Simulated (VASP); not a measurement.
Write the native input for VASP 6.6.1 that does the following.

| Quantity | Value |
| --- | --- |
| Task | single point |
| Functional | PBE |
| Potentials or basis | VASP PAW PBE potentials, release 64 (Ca_sv) |
| Cutoff | 400 eV |
| k mesh | 3 × 3 × 1 |
| Occupations | fermi-dirac, width 0.05 eV |
| Spin | no spin polarisation |
| Dipole correction | no |
| Further INCAR settings | ALGO = Normal; EDIFF = 1e-06; NBANDS = 77; NELMDL = -8 |

The structure of Ca lies in POSCAR:

```
Ca
1.0
    7.8913120000      0.0000000000      0.0000000000
    3.9456560000      6.8340760000      0.0000000000
    0.0000000000      0.0000000000     17.4432290000
Ca
13
Direct
    0.1666666423      0.1666667154      0.0573287778
    0.6666666423      0.1666667154      0.0573287778
    0.1666666423      0.6666667154      0.0573287778
    0.6666666423      0.6666667154      0.0573287778
   -0.1682976011      0.3357507291      0.2342600100
    0.3292698369      0.3338506917      0.2358475601
   -0.1682248603      0.8298163497      0.2311352445
    0.3349653783      0.8283754819      0.2313337169
    0.0010702427     -0.0077071136      0.4013012155
    0.4997105547     -0.0063796481      0.4035572772
   -0.0050119803      0.5016545031      0.4268439634
    0.5043448932      0.4839479397      0.4151105853
    0.7166764163      0.0796630005      0.5766419165
```

These files were run (other wordings do the same):

INCAR

```
PREC = Accurate
ENCUT = 400
EDIFF = 1E-6
ISMEAR = -1
SIGMA = 0.05
LREAL = False
LASPH = True
NELM = 120
ALGO = Normal
ISIF = 2
LWAVE = False
LCHARG = True
GGA = PE
LELF = True
LVHAR = True
NBANDS = 77
GGA_COMPAT = False
NELMDL = -8
```

KPOINTS

```
regular mesh
0
Gamma
  3 3 1
```

Potentials or basis: VASP PAW PBE potentials, release 64 (Ca_sv).

Launch:

```console
$ cat potpaw_PBE.64/Ca_sv/POTCAR > POTCAR
$ mpirun -np 1 vasp_std > vasp.out
```

It gave:

```yaml
Largest_force: 0.040 eV/Å
Band_gap_on_the_k_mesh: zero (bands 65 and 66 overlap by 0.03 eV)
```

Caveat: there is no dipole correction, which matters where the two faces differ.

It took 24 min on 1 thread of Intel Xeon 8259CL, with other jobs on the host, peak memory 0.72 GiB.
